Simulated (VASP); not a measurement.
**MgS: electric field gradients with PBE**

MgS:

```
Mg S
1.0
     0.00000    5.20330    5.20330
     5.20330    0.00000    5.20330
     5.20330    5.20330    0.00000
Mg S
8 8
Direct
  0.00000 0.00000 0.00000
  0.00000 0.00000 0.50000
  0.00000 0.50000 0.00000
  0.00000 0.50000 0.50000
  0.50000 0.00000 0.00000
  0.50000 0.00000 0.50000
  0.50000 0.50000 0.00000
  0.50000 0.50000 0.50000
  0.25000 0.25000 0.25000
  0.25000 0.25000 0.75000
  0.25000 0.75000 0.25000
  0.25000 0.75000 0.75000
  0.75000 0.25000 0.25000
  0.75000 0.25000 0.75000
  0.75000 0.75000 0.25000
  0.75000 0.75000 0.75000
```

```json
{
  "Program": "VASP 6.6.1",
  "Task": "electric field gradients",
  "Functional": "PBE",
  "Potentials or basis": "VASP PAW PBE potentials, release 64 (Mg, S)",
  "Cutoff": "520 eV",
  "k mesh": "3 × 3 × 3",
  "Occupations": "gaussian, width 0.01 eV",
  "Spin": "no spin polarisation",
  "Dipole correction": "no",
  "Further INCAR settings": "ALGO = Normal; EDIFF = 1e-08; NBANDS = 46"
}
```

```yaml
Pressure: 0.9 GPa
Band_gap_on_the_k_mesh: 2.77 eV
Largest_electric_field_gradient_by_atom: under 0.05 V/Å² on every atom
```

Levels at points of the mesh, in eV from the valence-band top:
```csv
k point,band 29,band 30,band 31,band 32,band 33,band 34,band 35,band 36
"(0.00, 0.00, 0.00)",-0.59,0.00,0.00,0.00,2.77,2.77,2.77,3.71
```

Run time: 110 s on 1 thread of Intel(R) Xeon(R) Processor (Emerald Rapids), on a shared host, peak memory 0.43 GiB.
